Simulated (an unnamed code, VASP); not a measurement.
## CsGaB in VASP and in the unnamed code

```
CELL_PARAMETERS angstrom
4.12784 0.00000 0.00000
0.00000 4.12784 0.00000
0.00000 0.00000 6.96986
ATOMIC_POSITIONS crystal
Cs 0.50000 0.50000 0.50000
Ga 0.50000 0.50000 0.00000
B 0.00000 0.00000 0.50000
```

Alike in both runs: task relaxation of cell and atoms; functional PBE; k mesh 12 × 12 × 8; occupations gaussian, width 0.1 eV; no spin polarisation.

```csv
,VASP,unnamed code
version,VASP 6.6.1,unnamed code
potentials or method,"VASP PAW PBE potentials, release 64 (Cs_sv, Ga_d, B)","scalar-relativistic, plane waves, PAW"
plane-wave cutoff (eV),600,420
valence electrons in the cell,25,25
```

VASP gave:

* gap on the k mesh at the Fermi level, each at its own relaxed structure (eV): none
* relaxed volume (Å³/atom): 42.31
* relaxed length of the cell vector where the two differ most in proportion (Å): 4.236

Task: Estimate the unnamed code's values.

Result: gap on the k mesh at the Fermi level, each at its own relaxed structure (eV): none; relaxed volume (Å³/atom): 42.01; relaxed length of the cell vector where the two differ most in proportion (Å): 4.226.

A gap of «none» marks a metal or a gap that the smearing closes.

Neither program's run includes spin-orbit coupling.

Run times:

- unnamed code: 100 s of wall time on 1 thread of an Arm Neoverse V2, started by `dft run input.yaml --threads 1 --pin off --max-ram 2048MiB --backend cpu --events-out ev --progress --plain --runs-dir out`.

Each time is that of a single run on a shared host, so it is rough. The unnamed code's time covers its whole relaxation, of 6 steps. The unnamed code was a development build. These times show the scale of the cost.
